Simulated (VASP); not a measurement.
# Hf30TaO64 (a cell with a defect): single point with PBE

The system is Hf30TaO64 (a cell with a defect).

```
Hf Ta O
1.0
    10.32324    0.00000   -0.01007
     0.00000   10.42499    0.00000
    -1.78582    0.00000   10.55519
Hf Ta O
30 1 64
Direct
  0.14280 0.23865 0.35633
  0.36327 0.27847 0.15805
  0.13760 0.02620 0.10666
  0.13756 0.23092 0.85798
  0.36214 0.47778 0.89640
  0.35452 0.26107 0.64875
  0.12963 0.02167 0.60545
  0.13783 0.72573 0.34332
  0.36040 0.97661 0.39658
  0.35905 0.76818 0.14316
  0.14034 0.51909 0.10580
  0.13475 0.72630 0.85172
  0.36288 0.97780 0.89847
  0.36046 0.77362 0.64761
  0.14752 0.51543 0.60122
  0.63206 0.23037 0.35383
  0.85746 0.47843 0.40237
  0.86104 0.27327 0.14860
  0.63590 0.02525 0.10194
  0.63940 0.23214 0.85276
  0.85906 0.47882 0.89561
  0.85623 0.27897 0.64756
  0.63890 0.02126 0.60404
  0.64050 0.73749 0.34621
  0.86387 0.98224 0.39637
  0.86151 0.77346 0.14480
  0.63615 0.52200 0.10593
  0.64378 0.72630 0.85757
  0.86286 0.97875 0.89381
  0.85515 0.76132 0.64632
  0.53458 0.54345 0.54135
  0.21056 0.35499 0.50800
  0.27536 0.12183 0.26541
  0.27332 0.13000 0.01437
  0.20595 0.36847 0.22828
  0.02835 0.16135 0.17714
  0.46394 0.42103 0.07860
  0.46624 0.32365 0.32639
  0.03449 0.08716 0.42619
  0.22466 0.37442 0.98886
  0.27215 0.12044 0.76491
  0.27734 0.11665 0.51521
  0.22600 0.37908 0.74528
  0.03149 0.16562 0.67645
  0.47382 0.38830 0.58136
  0.46309 0.32888 0.82962
  0.03155 0.08850 0.92607
  0.22516 0.85645 0.48860
  0.26258 0.63377 0.24314
  0.27882 0.62794 0.00486
  0.22255 0.88427 0.23848
  0.02244 0.65903 0.17355
  0.46329 0.92098 0.07704
  0.46444 0.83523 0.32307
  0.04573 0.58693 0.42925
  0.22330 0.86940 0.98837
  0.27372 0.62119 0.75881
  0.32839 0.61173 0.52879
  0.22428 0.87982 0.73788
  0.03201 0.66262 0.67197
  0.46703 0.91142 0.57516
  0.46626 0.83240 0.82729
  0.03480 0.58641 0.92635
  0.72490 0.36847 0.48620
  0.77592 0.12221 0.26143
  0.77530 0.13092 0.01048
  0.72421 0.38256 0.24075
  0.53553 0.16691 0.16850
  0.96288 0.41430 0.07538
  0.96393 0.33886 0.32926
  0.53479 0.07878 0.42277
  0.72038 0.37255 0.99339
  0.77627 0.11967 0.76130
  0.77604 0.12781 0.51495
  0.73046 0.37286 0.75059
  0.53194 0.15750 0.67637
  0.96503 0.42095 0.57951
  0.97114 0.34052 0.82619
  0.53475 0.08189 0.92153
  0.72583 0.87187 0.48531
  0.77818 0.62389 0.26770
  0.77265 0.62845 0.01700
  0.72462 0.88192 0.23660
  0.54097 0.68053 0.15671
  0.96731 0.91314 0.07339
  0.96705 0.83824 0.32243
  0.51917 0.58530 0.37501
  0.72597 0.87130 0.98658
  0.79115 0.63454 0.77989
  0.74344 0.62722 0.51357
  0.72353 0.87835 0.73690
  0.54440 0.67130 0.67035
  0.96403 0.91107 0.57504
  0.96861 0.84016 0.82252
  0.53657 0.57986 0.91654
```

| Quantity | Value |
| --- | --- |
| Program | VASP 6.6.1 |
| Task | single point |
| Functional | PBE |
| Potentials or basis | VASP PAW PBE potentials, release 64 (Hf_pv, Ta_pv, O) |
| Cutoff | 520 eV |
| k mesh | 1 × 1 × 1 |
| Occupations | fermi-dirac, width 0.01 eV |
| Spin | no spin polarisation |
| Dipole correction | no |
| Charge | -3 |
| Further INCAR settings | LREAL = Auto; ALGO = Normal; EDIFF = 1e-06; NBANDS = 400; NELECT = 698.0 |

```
Largest force : 0.398 eV/Å
```

Forces on the atoms (eV/Å):
```
Hf  -0.044  0.014 -0.066
Hf   0.052  0.021  0.097
Hf  -0.054  0.020 -0.045
Hf  -0.060 -0.002 -0.055
Hf   0.034 -0.028  0.073
Hf   0.053  0.014  0.033
Hf  -0.056  0.029 -0.053
Hf  -0.063  0.011 -0.123
Hf   0.063 -0.006  0.047
Hf   0.035  0.005  0.059
Hf  -0.054  0.002 -0.025
Hf  -0.057 -0.020 -0.052
Hf   0.064 -0.015  0.075
Hf   0.060  0.023  0.044
Hf  -0.090 -0.062 -0.037
Hf  -0.068 -0.002 -0.061
Hf   0.036 -0.088  0.033
Hf   0.054  0.022  0.054
Hf  -0.071  0.029 -0.063
Hf  -0.038 -0.002 -0.066
Hf   0.051 -0.016  0.030
Hf   0.036  0.036  0.064
Hf  -0.052  0.023 -0.055
Hf  -0.034 -0.012 -0.089
Hf   0.049 -0.022  0.062
Hf   0.063 -0.003  0.058
Hf  -0.033  0.015 -0.081
Hf  -0.012 -0.031 -0.054
Hf   0.061 -0.007  0.048
Hf   0.038  0.021  0.105
Ta   0.100  0.024  0.115
O   -0.014 -0.029  0.043
O   -0.047  0.002  0.013
O   -0.062 -0.011 -0.006
O    0.018 -0.042 -0.049
O    0.022  0.013  0.016
O   -0.003  0.009 -0.038
O    0.076 -0.112 -0.113
O   -0.008 -0.024  0.059
O    0.037  0.007 -0.019
O   -0.028  0.020 -0.001
O   -0.032 -0.004  0.015
O    0.044  0.004 -0.004
O    0.023 -0.008  0.029
O   -0.213 -0.319  0.109
O   -0.003  0.006 -0.036
O    0.016 -0.006  0.035
O    0.059 -0.024 -0.016
O   -0.078  0.096 -0.083
O   -0.031  0.001 -0.003
O    0.034  0.004 -0.003
O    0.024  0.037  0.048
O   -0.006  0.002 -0.060
O   -0.008  0.001 -0.032
O    0.048  0.013  0.042
O    0.059 -0.013 -0.015
O   -0.038  0.006 -0.003
O   -0.085  0.092  0.079
O    0.050 -0.003 -0.017
O    0.000  0.016  0.050
O   -0.023  0.006 -0.031
O   -0.024  0.003 -0.042
O    0.023  0.006  0.033
O    0.112 -0.062 -0.063
O   -0.031 -0.002  0.007
O   -0.052  0.003  0.017
O    0.047  0.010 -0.016
O    0.023 -0.013  0.041
O   -0.020 -0.004 -0.037
O   -0.022  0.004 -0.033
O    0.000 -0.002  0.050
O    0.041  0.000 -0.005
O   -0.051 -0.012  0.017
O   -0.050 -0.013  0.011
O    0.082 -0.100  0.083
O    0.024  0.009  0.030
O   -0.023 -0.001 -0.059
O   -0.013 -0.017 -0.026
O    0.006 -0.004  0.052
O    0.039 -0.001 -0.026
O   -0.064  0.011  0.026
O   -0.054  0.010  0.012
O    0.034 -0.021 -0.001
O   -0.012 -0.036  0.049
O   -0.024  0.010 -0.036
O   -0.023 -0.006 -0.044
O    0.112  0.169 -0.283
O    0.049 -0.011 -0.012
O   -0.027  0.043  0.042
O    0.061  0.084 -0.043
O    0.046 -0.002 -0.013
O   -0.086  0.199  0.209
O    0.002  0.028 -0.046
O   -0.017 -0.018 -0.013
O   -0.001  0.006  0.040
```

Levels at points of the mesh, in eV from the Fermi level:
```csv
k point,band 346,band 347,band 348,band 349,band 350,band 351,band 352,band 353
"(0.00, 0.00, 0.00)",-0.50,-0.40,-0.36,-0.29,3.36,3.59,3.69,3.71
```

Run time: 20 min on 1 thread of AMD EPYC 7R43 64-Core Processor (Zen 3), with other jobs on the host, peak memory 0.97 GiB.

Caveat: the k points lie up to 0.62 Å⁻¹ apart; the cell carries a net charge on a neutralising background, which shifts energy and pressure; the cell is charged against a uniform background, so pressure and absolute levels hang on convention; spin-orbit coupling is left out, which moves the levels of the heavy elements.
